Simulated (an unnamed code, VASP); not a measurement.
**SiC in VASP and in the unnamed code**

INCAR

```
SYSTEM = SiC
  PREC = Accurate
  ENCUT = 520
  EDIFF = 1E-7
  ISMEAR = 0
  SIGMA = 0.1
  LREAL = .False.
  LASPH = .True.
  NELM = 60
  ALGO = Normal
  ISIF = 2
  LWAVE = .False.
  LCHARG = .False.
  GGA = PE
  NBANDS = 26
```

The input KPOINTS:

```
regular mesh
0
Gamma
  4 6 6
  0 0 0
```

POSCAR

```
SiC
1.0
    5.8890424500      0.0000000000      0.0000000000
    0.0000000000      3.3531438300      0.0000000000
    0.0000000000      0.0000000000      3.1749726700
Si C
4 4
Direct
    0.7500000000      0.0000000000      0.3554073800
    0.0000000000      0.5000000000      0.0000000000
    0.2500000000      0.0000000000      0.6445926200
    0.5000000000      0.5000000000      0.0000000000
    0.7500000000      0.5000000000      0.6445926200
    0.0000000000      0.0000000000      0.0000000000
    0.2500000000      0.5000000000      0.3554073800
    0.5000000000      0.0000000000      0.0000000000
```

Input for the unnamed code:

```yaml
crystal:
  lattice:
    - [5.88904245, 0.0, 0.0]
    - [0.0, 3.35314383, 0.0]
    - [0.0, 0.0, 3.17497267]
  atoms:
    - { symbol: Si, position: [0.75, 0.0, 0.35540738] }
    - { symbol: Si, position: [0.0, 0.5, 0.0] }
    - { symbol: Si, position: [0.25, 0.0, 0.64459262] }
    - { symbol: Si, position: [0.5, 0.5, 0.0] }
    - { symbol: C, position: [0.75, 0.5, 0.64459262] }
    - { symbol: C, position: [0.0, 0.0, 0.0] }
    - { symbol: C, position: [0.25, 0.5, 0.35540738] }
    - { symbol: C, position: [0.5, 0.0, 0.0] }
basis:
  ecutwfc: 420
kpoints:
  mp_grid: { grid: [4, 6, 6] }
hamiltonian:
  xc: pbe
scf:
  occupations: { method: gaussian, width: 0.1 }
  lower_state_search: "off"
output:
  forces: true
  stress: true
  eigenvalues: true
```

Alike in both runs: task single point; functional PBE; k mesh 4 × 6 × 6; occupations gaussian, width 0.1 eV; no spin polarisation.

|  | VASP | unnamed code |
| --- | --- | --- |
| version | VASP 6.6.1 | unnamed code |
| potentials or method | VASP PAW PBE potentials, release 64 (Si, C) | scalar-relativistic, plane waves, PAW |
| plane-wave cutoff (eV) | 520 | 420 |
| valence electrons in the cell | 32 | 32 |

```csv
,VASP,unnamed code,unnamed code less VASP
gap on the k mesh at the Fermi level (eV),none,none,-
rms of the force components (eV/Å),1.692,1.698,+0.0062
```

Atom by atom the forces differ by 0.007 eV/Å (rms over components). A gap of «none» marks a metal or a gap that the smearing closes. The functional is the same, so the differences come from potentials, cutoffs and numerics.

Time and hardware:

|  | VASP | unnamed code |
| --- | --- | --- |
| wall time | not given | 3.4 s |
| run on | 1 core | 1 thread |
| processor | Intel Xeon 6975P-C (Granite Rapids) | Arm Neoverse V2 |
| launch command | `mpirun -np 1 vasp_std > vasp.out` | `dft run input.yaml --threads 1 --pin off --max-ram 2560MiB --backend cpu --events-out ev --progress --plain --runs-dir out` |

Each time is that of a single run on a shared host, so it is rough. A run may also have computed things that aren't shown. The unnamed code was a development build.
